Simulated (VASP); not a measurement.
# MgCd3Se4 (P-4m2) in VASP: further runs, part 3 of 3

VASP 6.6.1. Earlier steps stand in the parts before.

## 6. Relaxation of shape and atoms at fixed volume, PBE (29.87 Å³/atom)

This run uses another cell than the first one, of 29.87 Å³/atom.

The input, INCAR:

```
SYSTEM = MgCd3Se4
  PREC = Accurate
  ENCUT = 600
  EDIFF = 1E-7
  ISMEAR = 0
  SIGMA = 0.02
  LREAL = .False.
  LASPH = .True.
  NELM = 60
  ALGO = Normal
  ISIF = 4
  LWAVE = .False.
  LCHARG = .False.
  GGA = PE
  IBRION = 2
  NSW = 50
  EDIFFG = -0.01
```

The input, KPOINTS:

```
Automatic mesh
0
Gamma
  6 6 4
  0 0 0
```

The input, POSCAR:

```
MgCd3Se4
1.0
    4.3970916568      0.0000000000      0.0000000000
    0.0000000000      4.3970916568      0.0000000000
    0.0000000000      0.0000000000     12.3589235840
Mg Cd Se
1 3 4
Direct
    0.5000000000      0.5000000000      0.5000000000
    0.0000000000      0.0000000000      0.7448596801
    0.5000000000      0.5000000000      0.0000000000
    0.0000000000      0.0000000000      0.2551403199
    0.5000000000      0.0000000000      0.1275267726
    0.0000000000      0.5000000000      0.3831927341
    0.5000000000      0.0000000000      0.6168072659
    0.0000000000      0.5000000000      0.8724732274
```

Potentials or basis: VASP PAW PBE potentials, release 64 (Mg, Cd, Se).

The run is started by

```sh
> cat potpaw_PBE.64/Mg/POTCAR potpaw_PBE.64/Cd/POTCAR potpaw_PBE.64/Se/POTCAR > POTCAR
> mpirun -np 1 vasp_std > vasp.out
```

OUTCAR:

```text
SYSTEM = MgCd3Se4
   PREC = Accurate
   ENCUT = 600
   EDIFF = 1E-7
   ISMEAR = 0
   LREAL = .False.
   LASPH = .True.
   NELM = 60
   ISIF = 4
   GGA = PE
   IBRION = 2
   NSW = 50
   EDIFFG = -0.01

 ion  position               nearest neighbor table
   1  0.500  0.500  0.500-   6 2.63   7 2.63   7 2.63   6 2.63
   2  0.000  0.000  0.745-   8 2.71   8 2.71   7 2.71   7 2.71
   3  0.500  0.500  0.000-   5 2.71   8 2.71   5 2.71   8 2.71
   4  0.000  0.000  0.255-   5 2.71   5 2.71   6 2.71   6 2.71
   5  0.500  0.000  0.128-   3 2.71   3 2.71   4 2.71   4 2.71
   6  0.000  0.500  0.383-   1 2.63   1 2.63   4 2.71   4 2.71
   7  0.500  0.000  0.617-   1 2.63   1 2.63   2 2.71   2 2.71
   8  0.000  0.500  0.872-   3 2.71   3 2.71   2 2.71   2 2.71

  LATTYP: Found a simple tetragonal cell.
 ALAT       =     4.3970916568
 C/A-ratio  =     2.8107041082

  Lattice vectors:

 A1 = (   4.3970916568,   0.0000000000,   0.0000000000)
[... 246 lines left out ...]
 cond. band min:       1.2040443657   @ k =   0.0000   0.0000   0.0000
 fundamental gap:      0.8434338293
 Fermi energy:         0.4787823154

 k-point     1 :       0.0000    0.0000    0.0000
  band No.  band energies     occupation
      1     -11.6674      2.00000
      2     -11.4491      2.00000
      3     -11.4438      2.00000
      4     -11.1517      2.00000
      5      -7.1981      2.00000
      6      -7.1981      2.00000
[... 949 lines left out ...]
     36       6.1493      0.00000
     37       6.3860      0.00000

 [... further k-points ...]

------------------------ aborting loop because EDIFF is reached ----------------------------------------

  FORCE on cell =-STRESS in cart. coord.  units (eV):
  Direction    XX          YY          ZZ          XY          YZ          ZX
  --------------------------------------------------------------------------------------
  -------------------------------------------------------------------------------------
  Total       -1.6678547     -1.6678547     -1.6240324      0.0000000      0.0000000     -0.0000000
  in kB      -11.1829690    -11.1829690    -10.8891398      0.0000000      0.0000000     -0.0000000
  external PRESSURE =     -11.0850260 kB  Pullay stress =       0.0000000 kB

 VOLUME and BASIS-vectors are now :
 -----------------------------------------------------------------------------
  energy-cutoff  :      600.00
  volume of cell :      238.95
      direct lattice vectors                 reciprocal lattice vectors
     4.396613473  0.000000000  0.000000000     0.227447786  0.000000000  0.000000000
     0.000000000  4.396613473  0.000000000     0.000000000  0.227447786  0.000000000
     0.000000000  0.000000000 12.361612091    -0.000000000  0.000000000  0.080895598

 POSITION                                       TOTAL-FORCE (eV/Angst)
 -----------------------------------------------------------------------------------
      2.19831      2.19831      6.18081        -0.000000     -0.000000      0.000000
      0.00000      4.39661      9.20774        -0.000000      0.000000     -0.000901
      2.19831      2.19831      0.00000         0.000000      0.000000      0.000000
      0.00000      4.39661      3.15387        -0.000000     -0.000000      0.000901
      2.19831      4.39661      1.57650        -0.000000      0.000000      0.000902
      0.00000      2.19831      4.73745        -0.000000      0.000000      0.007544
      2.19831      4.39661      7.62416        -0.000000     -0.000000     -0.007544
      0.00000      2.19831     10.78511        -0.000000      0.000000     -0.000902
 -----------------------------------------------------------------------------------
    total drift:                                0.000000      0.000000      0.000000

  FREE ENERGIE OF THE ION-ELECTRON SYSTEM (eV)
  ---------------------------------------------------
  free  energy   TOTEN  =       -23.9781554236 eV

  energy  without entropy=      -23.9781554236  energy(sigma->0) =      -23.97815542

 reached required accuracy - stopping structural energy minimisation
```

CONTCAR:

```text
MgCd3Se4
   1.00000000000000
     4.3966134726131898    0.0000000000000000    0.0000000000000000
     0.0000000000000000    4.3966134726131898    0.0000000000000000
     0.0000000000000000    0.0000000000000000   12.3616120910719030
  Mg              Cd              Se
     1     3     4
Direct
     0.5000000000000000    0.5000000000000000    0.5000000000000000
     0.0000000000000000    1.0000000000000000    0.7448655081733916
     0.5000000000000000    0.5000000000000000    0.0000000000000000
     0.0000000000000000    1.0000000000000000    0.2551344918266084
     0.5000000000000000    1.0000000000000000    0.1275323054568697
     0.0000000000000000    0.5000000000000000    0.3832389951894639
     0.5000000000000000    1.0000000000000000    0.6167610048105361
     0.0000000000000000    0.5000000000000000    0.8724676945431303

  0.00000000E+00  0.00000000E+00  0.00000000E+00
  0.00000000E+00  0.00000000E+00  0.00000000E+00
  0.00000000E+00  0.00000000E+00  0.00000000E+00
  0.00000000E+00  0.00000000E+00  0.00000000E+00
  0.00000000E+00  0.00000000E+00  0.00000000E+00
  0.00000000E+00  0.00000000E+00  0.00000000E+00
  0.00000000E+00  0.00000000E+00  0.00000000E+00
  0.00000000E+00  0.00000000E+00  0.00000000E+00
```

Run time: 5 min. Hardware: 1 thread of Intel Xeon 6975P-C (Granite Rapids), shared host; peak memory 0.55 GiB.

What came out:

| Quantity | Value |
| --- | --- |
| Free energy | -23.9782 eV |
| Energy gained by relaxing | 0.0 meV/atom |
| Ionic steps | 2 |
| Pressure after relaxing | -1.1 GPa |
| Largest force after relaxing | 0.008 eV/Å |
| Band gap on the k mesh | 0.84 eV |

Forces in eV/Å, atoms in the order of the input:
```
Mg   0.000  0.000  0.000
Cd   0.000  0.000 -0.001
Cd   0.000  0.000  0.000
Cd   0.000  0.000  0.001
Se   0.000  0.000  0.001
Se   0.000  0.000  0.008
Se   0.000  0.000 -0.008
Se   0.000  0.000 -0.001
```

Final structure:
```yaml
crystal:
  lattice:
    - [4.39661, 0.00000, 0.00000]
    - [0.00000, 4.39661, 0.00000]
    - [0.00000, 0.00000, 12.36161]
  atoms:
    - { symbol: Mg, position: [0.50000, 0.50000, 0.50000] }
    - { symbol: Cd, position: [0.00000, 0.00000, 0.74487] }
    - { symbol: Cd, position: [0.50000, 0.50000, 0.00000] }
    - { symbol: Cd, position: [0.00000, 0.00000, 0.25513] }
    - { symbol: Se, position: [0.50000, 0.00000, 0.12753] }
    - { symbol: Se, position: [0.00000, 0.50000, 0.38324] }
    - { symbol: Se, position: [0.50000, 0.00000, 0.61676] }
    - { symbol: Se, position: [0.00000, 0.50000, 0.87247] }
```

Levels at points of the mesh, in eV from the valence-band top:
| k point | band 29 | band 30 | band 31 | band 32 | band 33 | band 34 |
| --- | --- | --- | --- | --- | --- | --- |
| (0.00, 0.00, 0.00) | -0.05 | 0.00 | 0.00 | 0.84 | 3.20 | 3.45 |
| (0.50, 0.00, 0.00) | -0.54 | -0.51 | -0.50 | 2.40 | 2.75 | 3.71 |
| (0.50, 0.50, 0.00) | -1.47 | -1.47 | -1.45 | 3.29 | 3.29 | 3.52 |
| (0.00, 0.00, 0.50) | -0.41 | -0.16 | -0.16 | 1.85 | 2.22 | 3.58 |
| (0.50, 0.00, 0.50) | -0.58 | -0.51 | -0.51 | 2.99 | 2.99 | 3.07 |
| (0.50, 0.50, 0.50) | -1.62 | -1.60 | -1.60 | 3.88 | 3.88 | 3.95 |

A k mesh can miss the band edges.

## 7. Overview

| task | cell | k mesh | cutoff (eV) | smearing | gap on the mesh (eV) | pressure (GPa) | largest force (eV/Å) |
| --- | --- | --- | --- | --- | --- | --- | --- |
| single point | a = 4.149, b = 4.149, c = 11.735 Å, 8 atoms, atomic positions A | 4 × 4 × 2 | 520 | gaussian 0.1 eV | 1.25 | 9.3 | 0.87 |
| single point | a = 4.362, b = 4.362, c = 12.219 Å, 8 atoms, atomic positions B | 4 × 4 × 2 | 520 | gaussian 0.1 eV | 0.91 | 0.1 | 0.04 |
| single point | a = 4.179, b = 4.179, c = 11.692 Å, 8 atoms, atomic positions C | 6 × 6 × 4 | 520 | gaussian 0.02 eV | 1.23 | 8.0 | 0.05 |
| single point | a = 4.223, b = 4.223, c = 11.841 Å, 8 atoms, atomic positions D | 6 × 6 × 4 | 520 | gaussian 0.02 eV | 1.15 | 5.5 | 0.04 |
| relaxation of shape and atoms at fixed volume | relaxed from a = 4.397, b = 4.397, c = 12.359 Å, 8 atoms, atomic positions E | 6 × 6 × 4 | 600 | gaussian 0.02 eV | 0.84 | -1.1 | 0.01 |

Alike in all rows: level PBE; potentials or basis VASP PAW PBE potentials, release 64 (Mg, Cd, Se); no spin polarisation.

Caveats: the cell stands under pressure (at least some runs).

Total energies depend on the potentials used, so only differences within one code and one set of settings carry meaning.
